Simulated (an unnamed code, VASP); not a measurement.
Two plane-wave programs on AlPtAu

File INCAR:

```
PREC = Accurate
ENCUT = 500
EDIFF = 1E-6
ISMEAR = -1
SIGMA = 0.15
LREAL = F
LASPH = T
NELM = 200
ALGO = Normal
ISIF = 2
LWAVE = F
LCHARG = F
MAGMOM = 0 0 0 0 0 0 0 0 0
LORBIT = 11
LSORBIT = T
GGA_COMPAT = F
LORBMOM = T
LMAXMIX = 4
GGA = PE
NBANDS = 37
```

File KPOINTS:

```
regular mesh
0
Gamma
  3 3 1
```

Contents of POSCAR:

```
AlPtAu
1.0
    3.3033570000      0.0715860000     -0.0655030000
   -1.5896840000      3.0411140000      0.0547830000
   -0.1069660000      0.0415430000      5.3635150000
Al Au Pt
1 1 1
Direct
    0.4661050000      0.2641560000      0.3103810000
    0.7550090000      0.9029780000      0.5601520000
    1.1157310000      0.5812130000      1.0565880000
```

Input for the unnamed code:

```yaml
crystal:
  lattice:
    - [3.303357, 0.071586, -0.065503]
    - [-1.589684, 3.041114, 0.054783]
    - [-0.106966, 0.041543, 5.363515]
  atoms:
    - { symbol: Al, position: [0.466105, 0.264156, 0.310381] }
    - { symbol: Au, position: [0.755009, 0.902978, 0.560152] }
    - { symbol: Pt, position: [1.115731, 0.581213, 1.056588] }
kpoints:
  mp_grid: { grid: [3, 3, 1] }
hamiltonian:
  xc: pbe
  pseudopotentials: { kind: paw_fr, source: dft }
scf:
  occupations: { method: fermi_dirac, width: 0.15 }
output:
  forces: true
  stress: true
  eigenvalues: true
magnetization:
  noncollinear: true
  spin_orbit: true
```

Alike in both runs: task single point; functional PBE; k mesh 3 × 3 × 1; occupations fermi-dirac, width 0.15 eV; non-collinear spin, spin-orbit coupling.

|  | VASP | unnamed code |
| --- | --- | --- |
| version | VASP 6.6.1 | unnamed-code development build |
| potentials or method | VASP PAW PBE potentials, release 64 (Al, Au, Pt), cutoff 500 eV | plane waves |
| valence electrons in the cell | 24 | 48 |

The unnamed code gave:

* rms of the force components (eV/Å): 1.730

Problem. What did VASP give for the same quantities?

Solution. rms of the force components (eV/Å): 1.731.

Atom by atom the forces differ by 0.011 eV/Å (rms over components). VASP's potentials hold 24 valence electrons a cell and the unnamed code's 48, so a difference there can come from the potentials and not from the codes.

The k mesh is coarse, so the values compare programs but aren't converged.

Command: `mpirun -np 1 vasp_ncl > vasp.out`.
